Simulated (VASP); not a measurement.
# SiC2 (P3m1) in VASP: settings compared

Aim: see how the results for SiC2 move with the level of theory and the settings. Levels: PBE, r2SCAN. Tasks: single point, relaxation of cell and atoms.

All numbers are computed with VASP 6.6.1; they aren't measurements. Logs are shortened: lines on timing, memory, paths and dates and some standing lists are left out, and cuts for length are marked.

## 1. The cell of the first run

Symmetry: P3m1, No. 156, trigonal system. The conventional cell has a = 2.930 Å, b = 2.930 Å, c = 7.175 Å, α = 90.00°, β = 90.00°, γ = 120.00°. Within 2.4 Å of C (site symmetry 3m) lie 3 C at 1.77 Å and 1 Si at 1.88 Å. Within 2.1 Å of C (site symmetry 3m) lie 1 C at 1.54 Å and 3 Si at 1.83 Å. Within 2.4 Å of C (site symmetry 3m) lie 4 Si at 1.82 to 1.87 Å. Within 2.1 Å of C (site symmetry 3m) lie 4 C at 1.54 to 1.77 Å. Within 2.4 Å of Si (site symmetry 3m) lie 4 C at 1.83 to 1.87 Å. Within 2.4 Å of Si (site symmetry 3m) lie 4 C at 1.82 to 1.88 Å.

## 2. Single point, PBE

Contents of INCAR:

```
SYSTEM = SiC2
PREC     = Accurate       ! precision mode
ENCUT    = 520            ! plane-wave cutoff, eV
EDIFF    = 1E-7           ! SCF threshold, eV
ISMEAR   = -1             ! smearing method
SIGMA    = 0.02           ! smearing width, eV
LREAL    = .FALSE.        ! projectors in reciprocal space
LASPH    = .TRUE.         ! aspherical terms in the spheres
NELM     = 80             ! most SCF steps
ALGO     = Normal         ! electronic algorithm
ISIF     = 2              ! what is computed and relaxed
LWAVE    = .FALSE.        ! write WAVECAR
LCHARG   = .TRUE.         ! write CHGCAR
GGA      = PE             ! functional
LELF     = .TRUE.         ! ELF
LVHAR    = .TRUE.       
NBANDS   = 21             ! bands
```

Contents of KPOINTS:

```
regular mesh
0
G
  12 12 4
  0 0 0
```

Contents of POSCAR:

```
SiC2
1.0
    2.9301444329      0.0000000000      0.0000000000
   -1.4650722165      2.5375795157      0.0000000000
    0.0000000000      0.0000000000      7.1754822680
C Si
4 2
Direct
    0.0000000000      0.0000000000     -0.0197225661
    0.6666666667      0.3333333333      0.6910395341
    0.3333333333      0.6666666667      0.3353027124
    0.6666666667      0.3333333333      0.9057115667
    0.3333333333      0.6666666667      0.5953175209
    0.0000000000      0.0000000000      0.2423512318
```

Potentials or basis: VASP PAW PBE potentials, release 64 (C, Si).

The run is started by

```bash
$ cat potpaw_PBE.64/C/POTCAR potpaw_PBE.64/Si/POTCAR > POTCAR
$ mpirun -np 1 vasp_std > vasp.out
```

OUTCAR:

```text
SYSTEM = SiC2
   PREC = Accurate
   ENCUT = 520
   EDIFF = 1E-7
   ISMEAR = -1
   LREAL = .FALSE.
   LASPH = .TRUE.
   NELM = 80
   ISIF = 2
   GGA = PE

 ion  position               nearest neighbor table
   1  0.000  0.000  0.980-   4 1.77   4 1.77   4 1.77   6 1.88
   2  0.667  0.333  0.691-   4 1.54   5 1.83   5 1.83   5 1.83
   3  0.333  0.667  0.335-   6 1.82   6 1.82   6 1.82   5 1.87
   4  0.667  0.333  0.906-   2 1.54   1 1.77   1 1.77   1 1.77
   5  0.333  0.667  0.595-   2 1.83   2 1.83   2 1.83   3 1.87   6 3.05   6 3.05   6 3.05
   6  0.000  0.000  0.242-   3 1.82   3 1.82   3 1.82   1 1.88   5 3.05   5 3.05   5 3.05

  LATTYP: Found a hexagonal cell.
 ALAT       =     2.9301444329
 C/A-ratio  =     2.4488493425

  Lattice vectors:

 A1 = (   2.9301444329,   0.0000000000,   0.0000000000)
 A2 = (  -1.4650722165,   2.5375795157,   0.0000000000)
 A3 = (   0.0000000000,   0.0000000000,   7.1754822680)

Analysis of symmetry for initial positions (statically):
=====================================================================
 Subroutine PRICEL returns:
 Original cell was already a primitive cell.

 Routine SETGRP: Setting up the symmetry group for a
 hexagonal supercell.

 Subroutine GETGRP returns: Found  6 space group operations
 (whereof  6 operations were pure point group operations)
 out of a pool of 24 trial point group operations.

The static configuration has the point symmetry C_3v.

Analysis of symmetry for dynamics (positions and initial velocities):
=====================================================================
 Subroutine PRICEL returns:
 Original cell was already a primitive cell.

 Routine SETGRP: Setting up the symmetry group for a
 hexagonal supercell.

 Subroutine GETGRP returns: Found  6 space group operations
 (whereof  6 operations were pure point group operations)
 out of a pool of 24 trial point group operations.

The dynamic configuration has the point symmetry C_3v.

 Subroutine INISYM returns: Found  6 space group operations
 (whereof  6 operations are pure point group operations),
 and found     1 'primitive' translations

----------------------------------------------------------------------------------------

                                     Primitive cell

  volume of cell :      53.3531

  direct lattice vectors                    reciprocal lattice vectors
     2.930144433  0.000000000  0.000000000     0.341280105  0.197038161  0.000000000
    -1.465072217  2.537579516  0.000000000     0.000000000  0.394076321  0.000000000
     0.000000000  0.000000000  7.175482268     0.000000000  0.000000000  0.139363455

  length of vectors
     2.930144433  2.930144433  7.175482268     0.394076321  0.394076321  0.139363455

  position of ions in fractional coordinates (direct lattice)
     0.000000000  0.000000000  0.980277434
     0.666666667  0.333333333  0.691039534
     0.333333333  0.666666667  0.335302712
     0.666666667  0.333333333  0.905711567
     0.333333333  0.666666667  0.595317521
     0.000000000  0.000000000  0.242351232

  ion indices of the primitive-cell ions
   primitive index   ion index
                 1           1
                 2           2
                 3           3
                 4           4
                 5           5
                 6           6

----------------------------------------------------------------------------------------

 KPOINTS: regular mesh

Automatic generation of k-mesh.
 Grid dimensions read from file:
 generate k-points for:   12   12    4

 Generating k-lattice:

  Cartesian coordinates                     Fractional coordinates (reciprocal lattice)
     0.028440009  0.016419847  0.000000000     0.083333333  0.000000000  0.000000000
     0.000000000  0.032839693  0.000000000     0.000000000  0.083333333  0.000000000
     0.000000000  0.000000000  0.034840864     0.000000000  0.000000000  0.250000000

  Length of vectors
     0.032839693  0.032839693  0.034840864

  Shift w.r.t. Gamma in fractional coordinates (k-lattice)
     0.000000000  0.000000000  0.000000000

 Subroutine IBZKPT returns following result:
 ===========================================

 Found     69 irreducible k-points:

 Following reciprocal coordinates:
            Coordinates               Weight
  0.000000  0.000000  0.000000      1.000000
  0.083333  0.000000  0.000000      6.000000
  0.166667  0.000000  0.000000      6.000000
  0.250000  0.000000  0.000000      6.000000
  0.333333  0.000000  0.000000      6.000000
  0.416667  0.000000  0.000000      6.000000
[... 16 lines left out ...]
  0.166667  0.000000  0.250000      6.000000
  0.000000  0.166667  0.250000      6.000000
 [... further k-points ...]
   k-points           NKPTS =     69   k-points in BZ     NKDIM =     69   number of bands    NBANDS=     21
   number of dos      NEDOS =    301   number of ions     NIONS =      6
   total plane-waves  NPLWV =  31104
   dimension x,y,z NGX =    24 NGY =   24 NGZ =   54
   dimension x,y,z NGXF=    48 NGYF=   48 NGZF=  108
   ions per type =               4   2
   NGX,Y,Z   is equivalent  to a cutoff of  13.62, 13.62, 12.51 a.u.
   NGXF,Y,Z  is equivalent  to a cutoff of  27.23, 27.23, 25.02 a.u.
 SYSTEM =  SiC2
   PREC   = accura    normal or accurate (medium, high low for compatibility)
   ISTART =      0    job   : 0-new  1-cont  2-samecut
   ICHARG =      2    charge: 1-file 2-atom 10-const
   ISPIN  =      1    spin polarized calculation?
   LNONCOLLINEAR =      F non collinear calculations
   LSORBIT =      F    spin-orbit coupling
   LASPH  =      T    aspherical Exc in radial PAW
   ENCUT  =  520.0 eV  38.22 Ry    6.18 a.u.   5.45  5.45 13.34*2*pi/ulx,y,z
   NELM   =     80;   NELMIN=  2; NELMDL= -5     # of ELM steps
   EDIFF  = 0.1E-06   stopping-criterion for ELM
   LREAL  =      F    real-space projection
   EDIFFG = 0.1E-05   stopping-criterion for IOM
   NSW    =      0    number of steps for IOM
   IBRION =     -1    ionic relax: 0-MD 1-quasi-New 2-CG
   NFREE  =      0    steps in history (QN), initial steepest desc. (CG)
   ISIF   =      2    stress and relaxation
   ISYM   =      2    0-nonsym 1-usesym 2-fastsym
   POTIM  = 0.5000    time-step for ionic-motion
   TEBEG  =    0.0;   TEEND  =   0.0 temperature during run
   PSTRESS=    0.0 pullay stress
   NELECT =      24.0000    total number of electrons
   NUPDOWN=      -1.0000    fix difference up-down
   EMIN   =  10.00;   EMAX   =-10.00  energy-range for DOS
   EFERMI =   0.00;   METHOD = LEGACY
   ISMEAR =    -1;   SIGMA  =   0.02  broadening in eV -4-tet -1-fermi 0-gaus
   EFERMI_NEDOS =   21; number of points for ismear=-14 and -15
   IALGO  =     38    algorithm
   IMIX   =      4    mixing-type and parameters
     AMIX     =   0.40;   BMIX     =  1.00
     AMIX_MAG =   1.60;   BMIX_MAG =  1.00
  volume/ion in A,a.u.               =       8.89        60.01
  Fermi-wavevector in a.u.,A,eV,Ry     =   1.254369  2.370414 21.407973  1.573442
  Thomas-Fermi vector in A             =   2.388177
   LORBIT       =      0    0 simple, 1 ext, 2 COOP (PROOUT), +10 PAW based schemes
   GGA     = PE    functional components
   LHFCALC =     F    Hartree Fock is set to
   AEXX    =    0.0000 exact exchange contribution
   IVDW    =     0    specifies the selected vdW correction
   LEPSILON=     F    determine dielectric tensor
   LRPA    =     F    only Hartree local field effects (RPA)
 non-spin polarized calculation
  energy-cutoff  :      520.00
  volume of cell :       53.35
 maximum number of plane-waves:      1515
 NGX is ok and might be reduce to    24

 number of electron      24.0000002 magnetization

 Free energy of the ion-electron system (eV)
  ---------------------------------------------------
  ext. energy  EPLUGINS =         0.00000000
  ---------------------------------------------------
  free energy    TOTEN  =       -45.72794871 eV

  energy without entropy =      -45.72794871  energy(sigma->0) =      -45.72794871

 E-fermi :   9.1251     XC(G=0): -11.7396

 val. band max:        8.7151569852   @ k =   0.0000   0.0000   0.0000
 cond. band min:      10.0429663782   @ k =   0.5000   0.0000   0.0000
 fundamental gap:      1.3278093931
 Fermi energy:         9.1251402483

 k-point     1 :       0.0000    0.0000    0.0000
  band No.  band energies     occupation
      1      -8.7229      2.00000
      2      -6.5157      2.00000
      3      -5.6804      2.00000
      4       0.6253      2.00000
      5       1.6896      2.00000
      6       6.1407      2.00000
[... 13 lines left out ...]
     20      16.8357      0.00000
     21      16.9309      0.00000

 k-point     2 :       0.0833    0.0000    0.0000
  band No.  band energies     occupation
      1      -8.5971      2.00000
      2      -6.3913      2.00000
      3      -5.5531      2.00000
      4       0.6879      2.00000
      5       1.7845      2.00000
      6       5.4692      2.00000
[... 13 lines left out ...]
     20      16.9405      0.00000
     21      17.0038      0.00000

 k-point     3 :       0.1667    0.0000    0.0000
  band No.  band energies     occupation
      1      -8.2236      2.00000
      2      -6.0228      2.00000
      3      -5.1759      2.00000
      4       0.8190      2.00000
      5       2.0401      2.00000
      6       4.0575      2.00000
[... 13 lines left out ...]
     20      17.6075      0.00000
     21      17.8004      0.00000
[... 457 lines left out ...]
 k-point    23 :       0.1667    0.0000    0.2500
  band No.  band energies     occupation
      1      -8.1351      2.00000
      2      -6.5656      2.00000
      3      -4.4314      2.00000
      4      -0.3695      2.00000
      5       3.1842      2.00000
      6       4.3102      2.00000
[... 13 lines left out ...]
     20      17.8018      0.00000
     21      17.8032      0.00000

 k-point    24 :       0.0000    0.1667    0.2500
  band No.  band energies     occupation
      1      -8.1360      2.00000
      2      -6.5608      2.00000
      3      -4.4420      2.00000
      4      -0.3430      2.00000
      5       3.2397      2.00000
      6       4.1276      2.00000
[... 13 lines left out ...]
     20      17.6493      0.00000
     21      17.7729      0.00000

 [... further k-points ...]

------------------------ aborting loop because EDIFF is reached ----------------------------------------

  FORCE on cell =-STRESS in cart. coord.  units (eV):
  Direction    XX          YY          ZZ          XY          YZ          ZX
  --------------------------------------------------------------------------------------
  -------------------------------------------------------------------------------------
  Total        1.0612499      1.0612499      1.2579846     -0.0000000      0.0000000     -0.0000000
  in kB       31.8690027     31.8690027     37.7768847     -0.0000000      0.0000000     -0.0000000
  external PRESSURE =      33.8382967 kB  Pullay stress =       0.0000000 kB

 VOLUME and BASIS-vectors are now :
 -----------------------------------------------------------------------------
  energy-cutoff  :      520.00
  volume of cell :       53.35
      direct lattice vectors                 reciprocal lattice vectors
     2.930144433  0.000000000  0.000000000     0.341280105  0.197038161  0.000000000
    -1.465072217  2.537579516  0.000000000     0.000000000  0.394076321  0.000000000
     0.000000000  0.000000000  7.175482268     0.000000000  0.000000000  0.139363455

 POSITION                                       TOTAL-FORCE (eV/Angst)
 -----------------------------------------------------------------------------------
      0.00000      0.00000      7.03396        -0.000000     -0.000000     -0.227674
      1.46507      0.84586      4.95854         0.000000     -0.000000      0.232819
     -0.00000      1.69172      2.40596         0.000000     -0.000000      0.077005
      1.46507      0.84586      6.49892        -0.000000      0.000000      0.140377
     -0.00000      1.69172      4.27169        -0.000000     -0.000000     -0.151333
      0.00000      0.00000      1.73899        -0.000000     -0.000000     -0.071195
 -----------------------------------------------------------------------------------
    total drift:                               -0.000000     -0.000000     -0.000043

  FREE ENERGIE OF THE ION-ELECTRON SYSTEM (eV)
  ---------------------------------------------------
  free  energy   TOTEN  =       -45.7279487125 eV

  energy  without entropy=      -45.7279487125  energy(sigma->0) =      -45.72794871
```

Run time: 53 s. Hardware: 1 thread of Intel Xeon Platinum 8488C (Sapphire Rapids), shared host; peak memory 0.21 GiB.

Results:

```
Free energy            : -45.7279 eV
Pressure               : 3.4 GPa
Largest force          : 0.233 eV/Å
Band gap on the k mesh : 1.33 eV (least direct gap 3.05 eV)
```

Forces on the atoms (eV/Å):
```
C    0.000  0.000 -0.228
C    0.000  0.000  0.233
C    0.000  0.000  0.077
C    0.000  0.000  0.140
Si   0.000  0.000 -0.151
Si   0.000  0.000 -0.071
```

Caveat: the cell stands under pressure. A k mesh can miss the band edges.

## 3. Single point, PBE

This run uses another cell than the first one, of 9.01 Å³/atom.

Contents of INCAR:

```
ALGO = Normal
EDIFF = 1E-7
ENCUT = 520
GGA = PE
ISIF = 2
ISMEAR = -1
LASPH = T
LCHARG = T
LELF = T
LREAL = F
LVHAR = T
LWAVE = F
NBANDS = 21
NELM = 100
PREC = Accurate
SIGMA = 0.02
```

Contents of KPOINTS:

```
k-points
0
Gamma
  12 12 4
```

Contents of POSCAR:

```
SiC2
1.0
    2.9414508540      0.0000000000      0.0000000000
   -1.4707254270      2.5473711636      0.0000000000
    0.0000000000      0.0000000000      7.2130328408
C Si
4 2
Direct
    0.0000000000      0.0000000000     -0.0204522894
    0.6666666667      0.3333333333      0.6921920682
    0.3333333333      0.6666666667      0.3354215909
    0.6666666667      0.3333333333      0.9057912592
    0.3333333333      0.6666666667      0.5952532211
    0.0000000000      0.0000000000      0.2417941500
```

Potentials or basis: VASP PAW PBE potentials, release 64 (C, Si).

The run is started by

```bash
$ cat potpaw_PBE.64/C/POTCAR potpaw_PBE.64/Si/POTCAR > POTCAR
$ mpirun -np 1 vasp_std > vasp.out
```

OUTCAR:

```text
EDIFF = 1E-7
   ENCUT = 520
   GGA = PE
   ISIF = 2
   ISMEAR = -1
   LASPH = T
   LREAL = F
   NELM = 100
   PREC = Accurate

 ion  position               nearest neighbor table
   1  0.000  0.000  0.980-   4 1.78   4 1.78   4 1.78   6 1.89
   2  0.667  0.333  0.692-   4 1.54   5 1.84   5 1.84   5 1.84
   3  0.333  0.667  0.335-   6 1.83   6 1.83   6 1.83   5 1.87
   4  0.667  0.333  0.906-   2 1.54   1 1.78   1 1.78   1 1.78
   5  0.333  0.667  0.595-   2 1.84   2 1.84   2 1.84   3 1.87   6 3.06   6 3.06   6 3.06
   6  0.000  0.000  0.242-   3 1.83   3 1.83   3 1.83   1 1.89   5 3.06   5 3.06   5 3.06

  LATTYP: Found a hexagonal cell.
 ALAT       =     2.9414508540
 C/A-ratio  =     2.4522023990

  Lattice vectors:

 A1 = (   2.9414508540,   0.0000000000,   0.0000000000)
 A2 = (  -1.4707254270,   2.5473711636,   0.0000000000)
 A3 = (   0.0000000000,   0.0000000000,   7.2130328408)

Analysis of symmetry for initial positions (statically):
=====================================================================
[... 183 lines left out ...]
 cond. band min:       9.8895429082   @ k =   0.5000   0.0000   0.0000
 fundamental gap:      1.2969643300
 Fermi energy:         9.0337522921

 k-point     1 :       0.0000    0.0000    0.0000
  band No.  band energies     occupation
      1      -8.7711      2.00000
      2      -6.5794      2.00000
      3      -5.7325      2.00000
      4       0.5003      2.00000
      5       1.5726      2.00000
      6       5.9942      2.00000
[... 565 lines left out ...]
     20      17.4202      0.00000
     21      17.5070      0.00000

 [... further k-points ...]

------------------------ aborting loop because EDIFF is reached ----------------------------------------

  FORCE on cell =-STRESS in cart. coord.  units (eV):
  Direction    XX          YY          ZZ          XY          YZ          ZX
  --------------------------------------------------------------------------------------
  -------------------------------------------------------------------------------------
  Total       -0.0123992     -0.0123992     -0.0014757     -0.0000000     -0.0000000     -0.0000000
  in kB       -0.3675636     -0.3675636     -0.0437449     -0.0000000     -0.0000000     -0.0000000
  external PRESSURE =      -0.2596241 kB  Pullay stress =       0.0000000 kB

 VOLUME and BASIS-vectors are now :
 -----------------------------------------------------------------------------
  energy-cutoff  :      520.00
  volume of cell :       54.05
      direct lattice vectors                 reciprocal lattice vectors
     2.941450854  0.000000000  0.000000000     0.339968284  0.196280780  0.000000000
    -1.470725427  2.547371164  0.000000000     0.000000000  0.392561561  0.000000000
     0.000000000  0.000000000  7.213032841     0.000000000  0.000000000  0.138637938

 POSITION                                       TOTAL-FORCE (eV/Angst)
 -----------------------------------------------------------------------------------
      0.00000      0.00000      7.06551        -0.000000      0.000000      0.008505
      1.47073      0.84912      4.99280         0.000000      0.000000     -0.034074
     -0.00000      1.69825      2.41941         0.000000     -0.000000     -0.003311
      1.47073      0.84912      6.53350        -0.000000      0.000000      0.023844
     -0.00000      1.69825      4.29358        -0.000000      0.000000      0.000405
      0.00000      0.00000      1.74407         0.000000      0.000000      0.004632
 -----------------------------------------------------------------------------------
    total drift:                               -0.000000     -0.000000     -0.000080

  FREE ENERGIE OF THE ION-ELECTRON SYSTEM (eV)
  ---------------------------------------------------
  free  energy   TOTEN  =       -45.7371560845 eV

  energy  without entropy=      -45.7371560845  energy(sigma->0) =      -45.73715608
```

It took 51 s on 1 thread of Intel Xeon Platinum 8488C (Sapphire Rapids), shared host; peak memory 0.21 GiB.

Results:

* Free energy: -45.7372 eV
* Pressure: 0.0 GPa
* Largest force: 0.034 eV/Å
* Band gap on the k mesh: 1.30 eV (least direct gap 2.89 eV)

Forces in eV/Å, atoms in the order of the input:
```
C    0.000  0.000  0.009
C    0.000  0.000 -0.034
C    0.000  0.000 -0.003
C    0.000  0.000  0.024
Si   0.000  0.000  0.000
Si   0.000  0.000  0.005
```

(Part 1 of 3 ends here.)
